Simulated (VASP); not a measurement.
# Co (Fm-3m) in VASP: single point with PBE

Aim: the single point of Co with PBE.

Everything below comes from runs of VASP 6.6.1. Logs are shortened: lines on timing, memory, paths and dates and some standing lists are left out, and cuts for length are marked.

## 1. The cell of the first run

Symmetry: Fm-3m, No. 225, cubic system. The conventional cell has a = 3.573 Å, b = 3.573 Å, c = 3.573 Å, α = 90.00°, β = 90.00°, γ = 90.00°. Within 3.3 Å of Co (site symmetry m-3m) lie 12 Co at 2.53 Å.

This isn't the form of Co at room conditions, which is hcp.

## 2. Single point, PBE

INCAR reads:

```
SYSTEM = Co
  PREC = Accurate
  ENCUT = 520
  EDIFF = 1E-7
  ISMEAR = -1
  SIGMA = 0.1
  LREAL = .False.
  LASPH = .True.
  NELM = 100
  ALGO = Normal
  ISIF = 2
  LWAVE = .False.
  LCHARG = .False.
  GGA = PE
  ISYM = 0
  NBANDS = 16
```

KPOINTS reads:

```
Automatic mesh
0
Gamma
  13 8 11
  0 0 0
```

POSCAR reads:

```
Co
1.0
    0.0000000000     -1.7865000000     -1.7865000000
   -3.5730000000     -1.7865000000     -1.7865000000
    0.0000000000      1.7865000000     -1.7865000000
Co
2
Direct
    0.0000000000      0.0000000000      0.0000000000
    0.0000000000      0.5000000000      0.5000000000
```

Potentials or basis: VASP PAW PBE potentials, release 64 (Co).

The run is started by

```console
$ cat potpaw_PBE.64/Co/POTCAR > POTCAR
$ mpirun -np 1 vasp_std > vasp.out
```

OUTCAR:

```text
SYSTEM = Co
   PREC = Accurate
   ENCUT = 520
   EDIFF = 1E-7
   ISMEAR = -1
   LREAL = .False.
   LASPH = .True.
   NELM = 100
   ISIF = 2
   GGA = PE
   ISYM = 0

 ion  position               nearest neighbor table
   1  0.000  0.000  0.000-   2 2.53   2 2.53   2 2.53   2 2.53   2 2.53   2 2.53   2 2.53   2 2.53

   2  0.000  0.500  0.500-   1 2.53   1 2.53   1 2.53   1 2.53   1 2.53   1 2.53   1 2.53   1 2.53

IMPORTANT INFORMATION: All symmetrisations will be switched off!
NOSYMM: (Re-)initialisation of all symmetry stuff for point group C_1.

----------------------------------------------------------------------------------------

                                     Primitive cell

  volume of cell :      22.8070

  direct lattice vectors                    reciprocal lattice vectors
     0.000000000 -1.786500000 -1.786500000     0.279876854 -0.279876854 -0.279876854
    -3.573000000 -1.786500000 -1.786500000    -0.279876854  0.000000000  0.000000000
     0.000000000  1.786500000 -1.786500000     0.000000000  0.279876854 -0.279876854

  length of vectors
     2.526492529  4.376013425  2.526492529     0.484760931  0.279876854  0.395805643

  position of ions in fractional coordinates (direct lattice)
     0.000000000  0.000000000  0.000000000
     0.000000000  0.500000000  0.500000000

  ion indices of the primitive-cell ions
   primitive index   ion index
                 1           1
                 2           2

----------------------------------------------------------------------------------------

 KPOINTS: Automatic mesh

Automatic generation of k-mesh.
 Grid dimensions read from file:
 generate k-points for:   13    8   11

 Generating k-lattice:

  Cartesian coordinates                     Fractional coordinates (reciprocal lattice)
     0.021528989 -0.021528989 -0.021528989     0.076923077  0.000000000  0.000000000
    -0.034984607  0.000000000  0.000000000     0.000000000  0.125000000  0.000000000
     0.000000000  0.025443350 -0.025443350     0.000000000  0.000000000  0.090909091

  Length of vectors
     0.037289302  0.034984607  0.035982331

  Shift w.r.t. Gamma in fractional coordinates (k-lattice)
     0.000000000  0.000000000  0.000000000

 -----------------------------------------------------------------------------
|                                                                             |
|           W    W    AA    RRRRR   N    N  II  N    N   GGGG   !!!           |
|           W    W   A  A   R    R  NN   N  II  NN   N  G    G  !!!           |
|           W    W  A    A  R    R  N N  N  II  N N  N  G       !!!           |
|           W WW W  AAAAAA  RRRRR   N  N N  II  N  N N  G  GGG   !            |
|           WW  WW  A    A  R   R   N   NN  II  N   NN  G    G                |
|           W    W  A    A  R    R  N    N  II  N    N   GGGG   !!!           |
|                                                                             |
|     Your reciprocal lattice and k-lattice belong to different lattice       |
|     classes:                                                                |
|                                                                             |
|        The reciprocal lattice is simple tetragonal,                         |
|        whereas your k-lattice is simple monoclinic.                         |
|                                                                             |
|     Results are often still useful ...                                      |
|                                                                             |
 -----------------------------------------------------------------------------

 WARNING: IBZKPT: internal override: KBLOWUP is changed to .FALSE.
      ... skipping the blow-up phase ...

 Subroutine IBZKPT returns following result:
 ===========================================

 Found    573 irreducible k-points:

 Following reciprocal coordinates:
            Coordinates               Weight
  0.000000  0.000000  0.000000      1.000000
  0.076923  0.000000  0.000000      2.000000
  0.153846  0.000000  0.000000      2.000000
  0.230769  0.000000  0.000000      2.000000
  0.307692  0.000000  0.000000      2.000000
  0.384615  0.000000  0.000000      2.000000
[... 16 lines left out ...]
  0.153846  0.250000  0.000000      2.000000
  0.230769  0.250000  0.000000      2.000000
 [... further k-points ...]
   k-points           NKPTS =    573   k-points in BZ     NKDIM =    573   number of bands    NBANDS=     16
   number of dos      NEDOS =    301   number of ions     NIONS =      2
   total plane-waves  NPLWV =  14400
   dimension x,y,z NGX =    20 NGY =   36 NGZ =   20
   dimension x,y,z NGXF=    40 NGYF=   72 NGZF=   40
   ions per type =               2
   NGX,Y,Z   is equivalent  to a cutoff of  13.16, 13.68, 13.16 a.u.
   NGXF,Y,Z  is equivalent  to a cutoff of  26.32, 27.35, 26.32 a.u.
 SYSTEM =  Co
   PREC   = accura    normal or accurate (medium, high low for compatibility)
   ISTART =      0    job   : 0-new  1-cont  2-samecut
   ICHARG =      2    charge: 1-file 2-atom 10-const
   ISPIN  =      1    spin polarized calculation?
   LNONCOLLINEAR =      F non collinear calculations
   LSORBIT =      F    spin-orbit coupling
   LASPH  =      T    aspherical Exc in radial PAW
   ENCUT  =  520.0 eV  38.22 Ry    6.18 a.u.   4.70  8.14  4.70*2*pi/ulx,y,z
   NELM   =    100;   NELMIN=  2; NELMDL= -5     # of ELM steps
   EDIFF  = 0.1E-06   stopping-criterion for ELM
   LREAL  =      F    real-space projection
   EDIFFG = 0.1E-05   stopping-criterion for IOM
   NSW    =      0    number of steps for IOM
   IBRION =     -1    ionic relax: 0-MD 1-quasi-New 2-CG
   NFREE  =      0    steps in history (QN), initial steepest desc. (CG)
   ISIF   =      2    stress and relaxation
   ISYM   =      0    0-nonsym 1-usesym 2-fastsym
   POTIM  = 0.5000    time-step for ionic-motion
   TEBEG  =    0.0;   TEEND  =   0.0 temperature during run
   PSTRESS=    0.0 pullay stress
   NELECT =      18.0000    total number of electrons
   NUPDOWN=      -1.0000    fix difference up-down
   EMIN   =  10.00;   EMAX   =-10.00  energy-range for DOS
   EFERMI =   0.00;   METHOD = LEGACY
   ISMEAR =    -1;   SIGMA  =   0.10  broadening in eV -4-tet -1-fermi 0-gaus
   EFERMI_NEDOS =   21; number of points for ismear=-14 and -15
   IALGO  =     38    algorithm
   IMIX   =      4    mixing-type and parameters
     AMIX     =   0.40;   BMIX     =  1.00
     AMIX_MAG =   1.60;   BMIX_MAG =  1.00
  volume/ion in A,a.u.               =      11.40        76.95
  Fermi-wavevector in a.u.,A,eV,Ry     =   1.512897  2.858960 31.141788  2.288857
  Thomas-Fermi vector in A             =   2.622760
   LORBIT       =      0    0 simple, 1 ext, 2 COOP (PROOUT), +10 PAW based schemes
   GGA     = PE    functional components
   LHFCALC =     F    Hartree Fock is set to
   AEXX    =    0.0000 exact exchange contribution
   IVDW    =     0    specifies the selected vdW correction
   LEPSILON=     F    determine dielectric tensor
   LRPA    =     F    only Hartree local field effects (RPA)
 non-spin polarized calculation
  energy-cutoff  :      520.00
  volume of cell :       22.81
 maximum number of plane-waves:       633
   NGX =  9   NGY = 17   NGZ =  9

 number of electron      18.0000004 magnetization

 Free energy of the ion-electron system (eV)
  ---------------------------------------------------
  ext. energy  EPLUGINS =         0.00000000
  ---------------------------------------------------
  free energy    TOTEN  =       -13.60463252 eV

  energy without entropy =      -13.42666274  energy(sigma->0) =      -13.51564763

 E-fermi :   9.3675     XC(G=0): -13.1305

 val. band max:        9.3668220136   @ k =  -0.0769   0.3750   0.2727
 cond. band min:       9.3683409889   @ k =  -0.3846  -0.2500   0.3636
 fundamental gap:      0.0015189753
 Fermi energy:         9.3674977824

 k-point     1 :       0.0000    0.0000    0.0000
  band No.  band energies     occupation
      1       0.9343      2.00000
      2       5.2008      2.00000
      3       5.7958      2.00000
      4       7.7229      2.00000
      5       7.7235      2.00000
      6       7.7238      2.00000
[... 8 lines left out ...]
     15      24.1148      0.00000
     16      29.0580      0.00000

 k-point     2 :       0.0769    0.0000    0.0000
  band No.  band energies     occupation
      1       1.1608      2.00000
      2       5.2911      2.00000
      3       5.8743      2.00000
      4       7.6566      2.00000
      5       7.7773      2.00000
      6       7.7776      2.00000
[... 8 lines left out ...]
     15      24.4711      0.00000
     16      29.7630      0.00000

 k-point     3 :       0.1538    0.0000    0.0000
  band No.  band energies     occupation
      1       1.8190      2.00000
      2       5.5409      2.00000
      3       6.0904      2.00000
      4       7.4919      2.00000
      5       7.8945      2.00000
      6       7.8949      2.00000
[... 8 lines left out ...]
     15      25.4827      0.00000
     16      28.5231      0.00000

 k-point     4 :       0.2308    0.0000    0.0000
  band No.  band energies     occupation
      1       2.8281      2.00000
      2       5.8133      2.00000
      3       6.4119      2.00000
      4       7.3406      2.00000
      5       7.7957      2.00000
      6       7.9446      2.00000
[... 8 lines left out ...]
     15      24.8440      0.00000
     16      27.0186      0.00000
[... 324 lines left out ...]
 k-point    22 :       0.0769    0.2500    0.0000
  band No.  band energies     occupation
      1       1.4625      2.00000
      2       5.2985      2.00000
      3       5.9723      2.00000
      4       7.5522      2.00000
      5       7.8524      2.00000
      6       7.8580      2.00000
[... 8 lines left out ...]
     15      24.9432      0.00000
     16      29.8693      0.00000

 k-point    23 :       0.1538    0.2500    0.0000
  band No.  band energies     occupation
      1       1.6444      2.00000
      2       5.5300      2.00000
      3       6.0363      2.00000
      4       7.5247      2.00000
      5       7.8718      2.00000
      6       7.8775      2.00000
[... 8 lines left out ...]
     15      25.2159      0.00000
     16      29.4274      0.00000

 k-point    24 :       0.2308    0.2500    0.0000
  band No.  band energies     occupation
      1       2.2485      2.00000
      2       5.8514      2.00000
      3       6.2139      2.00000
      4       7.3542      2.00000
      5       7.9497      2.00000
      6       8.0162      2.00000
[... 8 lines left out ...]
     15      26.1350      0.00000
     16      28.3810      0.00000

 [... further k-points ...]
[... 5 lines left out ...]
  --------------------------------------------------------------------------------------
  -------------------------------------------------------------------------------------
  Total       -2.8115697     -2.8054785     -2.8054786     -0.0018240     -0.0075024     -0.0018244
  in kB     -197.5105853   -197.0826854   -197.0826921     -0.1281315     -0.5270384     -0.1281602
  external PRESSURE =    -197.2253210 kB  Pullay stress =       0.0000000 kB

 VOLUME and BASIS-vectors are now :
 -----------------------------------------------------------------------------
  energy-cutoff  :      520.00
  volume of cell :       22.81
      direct lattice vectors                 reciprocal lattice vectors
     0.000000000 -1.786500000 -1.786500000     0.279876854 -0.279876854 -0.279876854
    -3.573000000 -1.786500000 -1.786500000    -0.279876854  0.000000000  0.000000000
     0.000000000  1.786500000 -1.786500000     0.000000000  0.279876854 -0.279876854

 POSITION                                       TOTAL-FORCE (eV/Angst)
 -----------------------------------------------------------------------------------
      0.00000      0.00000      0.00000         0.000000      0.000000      0.000000
     -1.78650      0.00000     -1.78650        -0.000000     -0.000000     -0.000000
 -----------------------------------------------------------------------------------
    total drift:                                0.000000     -0.000000     -0.000000

  FREE ENERGIE OF THE ION-ELECTRON SYSTEM (eV)
  ---------------------------------------------------
  free  energy   TOTEN  =       -13.6046325218 eV

  energy  without entropy=      -13.4266627416  energy(sigma->0) =      -13.51564763
```

Wall time 3.7 min (1 thread of AMD EPYC 7R43 (Zen 3), shared host); peak memory 0.25 GiB.

What came out:

```
Free energy            : -13.6046 eV
Pressure               : -19.7 GPa
Band gap on the k mesh : zero (bands 9 and 10 overlap by 1.18 eV)
```

Caveat: the cell stands under tension; the run has no spin polarisation. Spin polarisation is off, so any magnetic state and its effect on volume and gap are missing.
